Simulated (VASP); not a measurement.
# Bi2Se3 in VASP: single point with PBE

Aim: the single point of Bi2Se3 with PBE.

All numbers are computed with VASP 6.6.1; they aren't measurements. Logs are shortened: lines on timing, memory, paths and dates and some standing lists are left out, and cuts for length are marked.

**1. The cell of the first run**

The cell holds a slab with vacuum, 5 atoms: a = 4.044 Å, b = 4.044 Å, c = 28.000 Å, α = 90.00°, β = 90.00°, γ = 120.00°.

**2. Single point, PBE**

File INCAR:

```
ALGO = Normal ; DIPOL = 0.5 0.5 0.604
EDIFF = 1E-6 ; ENCUT = 400
GGA = PE ; GGA_COMPAT = F
IDIPOL = 3 ; ISIF = 2
ISMEAR = 0 ; LASPH = T
LCHARG = T ; LDIPOL = T
LELF = T ; LREAL = F
LVACPOTAV = T ; LVHAR = T
LWAVE = F ; NBANDS = 32
NELM = 120 ; NELMDL = -8
PREC = Accurate ; SIGMA = 0.04
```

File KPOINTS:

```
k-points
0
Gamma
  12 12 1
```

File POSCAR:

```
Bi2Se3
1.0
    4.0442192323      0.0000000000      0.0000000000
   -2.0221096162      3.5023965937      0.0000000000
    0.0000000000      0.0000000000     28.0000000000
Se Bi
3 2
Direct
    0.0000000000      0.0000000000      0.4759493498
    0.3333333333      0.6666666667      0.6038070166
    0.6666666667      0.3333333333      0.7317667964
    0.6666666667      0.3333333333      0.5340662827
    0.0000000000      0.0000000000      0.6740538138
```

Potentials or basis: VASP PAW PBE potentials, release 64 (Se, Bi_d).

Command:

```console
$ cat potpaw_PBE.64/Se/POTCAR potpaw_PBE.64/Bi_d/POTCAR > POTCAR
$ mpirun -np 1 vasp_std > vasp.out
```

OUTCAR:

```text
EDIFF = 1E-6
   ENCUT = 400
   GGA = PE
   ISIF = 2
   ISMEAR = 0
   LASPH = T
   LREAL = F
   NELM = 120
   NELMDL = -8
   PREC = Accurate

 ion  position               nearest neighbor table
   1  0.000  0.000  0.476-   4 2.85   4 2.85   4 2.85
   2  0.333  0.667  0.604-   4 3.04   4 3.04   4 3.04   5 3.05   5 3.05   5 3.05
   3  0.667  0.333  0.732-   5 2.84   5 2.84   5 2.84
   4  0.667  0.333  0.534-   1 2.85   1 2.85   1 2.85   2 3.04   2 3.04   2 3.04
   5  0.000  0.000  0.674-   3 2.84   3 2.84   3 2.84   2 3.05   2 3.05   2 3.05

  LATTYP: Found a hexagonal cell.
 ALAT       =     4.0442192323
 C/A-ratio  =     6.9234624514

  Lattice vectors:

 A1 = (   4.0442192323,   0.0000000000,   0.0000000000)
 A2 = (  -2.0221096162,   3.5023965937,   0.0000000000)
 A3 = (   0.0000000000,   0.0000000000,  28.0000000000)

Analysis of symmetry for initial positions (statically):
=====================================================================
 Subroutine PRICEL returns:
 Original cell was already a primitive cell.

 Routine SETGRP: Setting up the symmetry group for a
 hexagonal supercell.

 Subroutine GETGRP returns: Found  6 space group operations
 (whereof  6 operations were pure point group operations)
 out of a pool of 24 trial point group operations.

The static configuration has the point symmetry C_3v.

Analysis of symmetry for dynamics (positions and initial velocities):
=====================================================================
 Subroutine PRICEL returns:
 Original cell was already a primitive cell.

 Routine SETGRP: Setting up the symmetry group for a
 hexagonal supercell.

 Subroutine GETGRP returns: Found  6 space group operations
 (whereof  6 operations were pure point group operations)
 out of a pool of 24 trial point group operations.

The dynamic configuration has the point symmetry C_3v.

 Subroutine INISYM returns: Found  6 space group operations
 (whereof  6 operations are pure point group operations),
 and found     1 'primitive' translations

----------------------------------------------------------------------------------------

                                     Primitive cell

  volume of cell :     396.6049

  direct lattice vectors                    reciprocal lattice vectors
     4.044219232  0.000000000  0.000000000     0.247266516  0.142759390  0.000000000
    -2.022109616  3.502396594  0.000000000     0.000000000  0.285518779  0.000000000
     0.000000000  0.000000000 28.000000000     0.000000000  0.000000000  0.035714286

  length of vectors
     4.044219232  4.044219232 28.000000000     0.285518779  0.285518779  0.035714286

  position of ions in fractional coordinates (direct lattice)
     0.000000000  0.000000000  0.475949350
     0.333333333  0.666666667  0.603807017
     0.666666667  0.333333333  0.731766796
     0.666666667  0.333333333  0.534066283
     0.000000000  0.000000000  0.674053814

  ion indices of the primitive-cell ions
   primitive index   ion index
                 1           1
                 2           2
                 3           3
                 4           4
                 5           5

----------------------------------------------------------------------------------------

 KPOINTS: k-points

Automatic generation of k-mesh.
 Grid dimensions read from file:
 generate k-points for:   12   12    1

 Generating k-lattice:

  Cartesian coordinates                     Fractional coordinates (reciprocal lattice)
     0.020605543  0.011896616  0.000000000     0.083333333  0.000000000  0.000000000
     0.000000000  0.023793232  0.000000000     0.000000000  0.083333333  0.000000000
     0.000000000  0.000000000  0.035714286     0.000000000  0.000000000  1.000000000

  Length of vectors
     0.023793232  0.023793232  0.035714286

  Shift w.r.t. Gamma in fractional coordinates (k-lattice)
     0.000000000  0.000000000  0.000000000

 Subroutine IBZKPT returns following result:
 ===========================================

 Found     19 irreducible k-points:

 Following reciprocal coordinates:
            Coordinates               Weight
  0.000000  0.000000  0.000000      1.000000
  0.083333  0.000000  0.000000      6.000000
  0.166667  0.000000  0.000000      6.000000
  0.250000  0.000000  0.000000      6.000000
  0.333333  0.000000  0.000000      6.000000
  0.416667 -0.000000  0.000000      6.000000
[... 11 lines left out ...]
  0.333333  0.250000  0.000000     12.000000
  0.333333  0.333333  0.000000      2.000000
   k-points           NKPTS =     19   k-points in BZ     NKDIM =     19   number of bands    NBANDS=     32
   number of dos      NEDOS =    301   number of ions     NIONS =      5
   total plane-waves  NPLWV = 150528
   dimension x,y,z NGX =    28 NGY =   28 NGZ =  192
   dimension x,y,z NGXF=    56 NGYF=   56 NGZF=  384
   ions per type =               3   2
   NGX,Y,Z   is equivalent  to a cutoff of  11.51, 11.51, 11.40 a.u.
   NGXF,Y,Z  is equivalent  to a cutoff of  23.02, 23.02, 22.80 a.u.
 SYSTEM =  unknown system
   PREC   = accura    normal or accurate (medium, high low for compatibility)
   ISTART =      0    job   : 0-new  1-cont  2-samecut
   ICHARG =      2    charge: 1-file 2-atom 10-const
   ISPIN  =      1    spin polarized calculation?
   LNONCOLLINEAR =      F non collinear calculations
   LSORBIT =      F    spin-orbit coupling
   LASPH  =      T    aspherical Exc in radial PAW
   ENCUT  =  400.0 eV  29.40 Ry    5.42 a.u.   6.60  6.60 45.66*2*pi/ulx,y,z
   NELM   =    120;   NELMIN=  2; NELMDL= -8     # of ELM steps
   EDIFF  = 0.1E-05   stopping-criterion for ELM
   LREAL  =      F    real-space projection
[... 7 lines left out ...]
   TEBEG  =    0.0;   TEEND  =   0.0 temperature during run
   PSTRESS=    0.0 pullay stress
   NELECT =      48.0000    total number of electrons
   NUPDOWN=      -1.0000    fix difference up-down
   EMIN   =  10.00;   EMAX   =-10.00  energy-range for DOS
   EFERMI =   0.00;   METHOD = LEGACY
   ISMEAR =     0;   SIGMA  =   0.04  broadening in eV -4-tet -1-fermi 0-gaus
   EFERMI_NEDOS =   21; number of points for ismear=-14 and -15
   IALGO  =     38    algorithm
   IMIX   =      4    mixing-type and parameters
     AMIX     =   0.40;   BMIX     =  1.00
     AMIX_MAG =   1.60;   BMIX_MAG =  1.00
  volume/ion in A,a.u.               =      79.32       535.28
  Fermi-wavevector in a.u.,A,eV,Ry     =   0.809784  1.530270  8.922024  0.655750
  Thomas-Fermi vector in A             =   1.918839
   LORBIT       =      0    0 simple, 1 ext, 2 COOP (PROOUT), +10 PAW based schemes
   GGA     = PE    functional components
   LHFCALC =     F    Hartree Fock is set to
   AEXX    =    0.0000 exact exchange contribution
   IVDW    =     0    specifies the selected vdW correction
   LEPSILON=     F    determine dielectric tensor
   LRPA    =     F    only Hartree local field effects (RPA)
 non-spin polarized calculation
 Gauss-broadening in eV      SIGMA  =   0.04
  energy-cutoff  :      400.00
  volume of cell :      396.60
 maximum number of plane-waves:      7303
 NGX is ok and might be reduce to    28
   NGX = 13   NGY = 13   NGZ = 91

 dipolmoment           0.000000      0.000000      0.008181 electrons x Angstroem

 number of electron      47.9999999 magnetization

 dipolmoment           0.000000      0.000000     -0.003083 electrons x Angstroem

 Free energy of the ion-electron system (eV)
  ---------------------------------------------------
  ext. energy  EPLUGINS =         0.00000000
  ---------------------------------------------------
  free energy    TOTEN  =       -20.11646462 eV

  energy without entropy =      -20.11646462  energy(sigma->0) =      -20.11646462

 E-fermi :  -1.8848     XC(G=0):  -3.7901

 val. band max:       -2.1419577434   @ k =   0.0833   0.0000   0.0000
 cond. band min:      -1.0547310574   @ k =   0.0000   0.0000   0.0000
 fundamental gap:      1.0872266860
 Fermi energy:        -1.8848099765

 k-point     1 :       0.0000    0.0000    0.0000
  band No.  band energies     occupation
      1     -24.8025      2.00000
      2     -24.8025      2.00000
      3     -24.7800      2.00000
      4     -24.7751      2.00000
      5     -24.7751      2.00000
      6     -24.7676      2.00000
[... 24 lines left out ...]
     31       3.1919      0.00000
     32       3.2450      0.00000

 k-point     2 :       0.0833    0.0000    0.0000
  band No.  band energies     occupation
      1     -24.8032      2.00000
      2     -24.8002      2.00000
      3     -24.7787      2.00000
      4     -24.7758      2.00000
      5     -24.7728      2.00000
      6     -24.7691      2.00000
[... 24 lines left out ...]
     31       3.2951      0.00000
     32       3.3388      0.00000

 k-point     3 :       0.1667    0.0000    0.0000
  band No.  band energies     occupation
      1     -24.8057      2.00000
      2     -24.7940      2.00000
      3     -24.7783      2.00000
      4     -24.7753      2.00000
      5     -24.7726      2.00000
      6     -24.7689      2.00000
[... 24 lines left out ...]
     31       3.4564      0.00000
     32       3.5647      0.00000

 k-point     4 :       0.2500    0.0000    0.0000
  band No.  band energies     occupation
      1     -24.8099      2.00000
      2     -24.7858      2.00000
      3     -24.7824      2.00000
      4     -24.7786      2.00000
      5     -24.7694      2.00000
      6     -24.7688      2.00000
[... 479 lines left out ...]
     31       4.3439      0.00000
     32       4.3648      0.00000

 k-point    18 :       0.3333    0.2500    0.0000
  band No.  band energies     occupation
      1     -24.8056      2.00000
      2     -24.7875      2.00000
      3     -24.7808      2.00000
      4     -24.7770      2.00000
      5     -24.7722      2.00000
      6     -24.7594      2.00000
[... 24 lines left out ...]
     31       4.2113      0.00000
     32       5.2009      0.00000

 k-point    19 :       0.3333    0.3333    0.0000
  band No.  band energies     occupation
      1     -24.8015      2.00000
      2     -24.7910      2.00000
      3     -24.7766      2.00000
      4     -24.7757      2.00000
      5     -24.7734      2.00000
      6     -24.7619      2.00000
[... 24 lines left out ...]
     31       5.2911      0.00000
     32       5.3266      0.00000

------------------------ aborting loop because EDIFF is reached ----------------------------------------

  FORCE on cell =-STRESS in cart. coord.  units (eV):
  Direction    XX          YY          ZZ          XY          YZ          ZX
  --------------------------------------------------------------------------------------
  -------------------------------------------------------------------------------------
  Total        3.3252769      3.3252769      1.2687029     -0.0000000      0.0000000     -0.0000000
  in kB       13.4332268     13.4332268      5.1252194     -0.0000000      0.0000000     -0.0000000
  external PRESSURE =      10.6638910 kB  Pullay stress =       0.0000000 kB

 VOLUME and BASIS-vectors are now :
 -----------------------------------------------------------------------------
  energy-cutoff  :      400.00
  volume of cell :      396.60
      direct lattice vectors                 reciprocal lattice vectors
     4.044219232  0.000000000  0.000000000     0.247266516  0.142759390  0.000000000
    -2.022109616  3.502396594  0.000000000     0.000000000  0.285518779  0.000000000
     0.000000000  0.000000000 28.000000000     0.000000000  0.000000000  0.035714286

 POSITION                                       TOTAL-FORCE (eV/Angst)
 -----------------------------------------------------------------------------------
      0.00000      0.00000     13.32658        -0.000000      0.000000     -0.068507
     -0.00000      2.33493     16.90660         0.000000      0.000000      0.047678
      2.02211      1.16747     20.48947         0.000000      0.000000      0.143340
      2.02211      1.16747     14.95386         0.000000      0.000000     -0.208699
      0.00000      0.00000     18.87351        -0.000000     -0.000000      0.086188
 -----------------------------------------------------------------------------------
    total drift:                               -0.000001      0.000000     -0.000991

  FREE ENERGIE OF THE ION-ELECTRON SYSTEM (eV)
  ---------------------------------------------------
  free  energy   TOTEN  =       -20.1164646176 eV

  energy  without entropy=      -20.1164646176  energy(sigma->0) =      -20.11646462

 vacuum level on the upper side and lower side of the slab         3.653         3.692
```

Run time: 4.5 min. Hardware: 1 thread of Intel Xeon 8481C, shared host; peak memory 0.47 GiB.

What came out:

| Item | Value |
| --- | --- |
| Free energy | -20.1165 eV |
| Largest force | 0.209 eV/Å |
| Band gap on the k mesh | 1.09 eV (least direct gap 1.39 eV) |

Forces in eV/Å, atoms in the order of the input:
```
Se   0.000  0.000 -0.069
Se   0.000  0.000  0.048
Se   0.000  0.000  0.143
Bi   0.000  0.000 -0.209
Bi   0.000  0.000  0.086
```

Levels at points of the mesh, in eV from the valence-band top:
| k point | band 21 | band 22 | band 23 | band 24 | band 25 | band 26 | band 27 | band 28 |
| --- | --- | --- | --- | --- | --- | --- | --- | --- |
| (0.00, 0.00, 0.00) | -0.89 | -0.61 | -0.61 | -0.30 | 1.09 | 2.26 | 2.26 | 2.83 |
| (0.50, 0.00, 0.00) | -1.97 | -1.29 | -0.87 | -0.67 | 1.66 | 2.61 | 2.76 | 3.54 |

Caveat: spin-orbit coupling is left out, which moves the levels of the heavy elements.
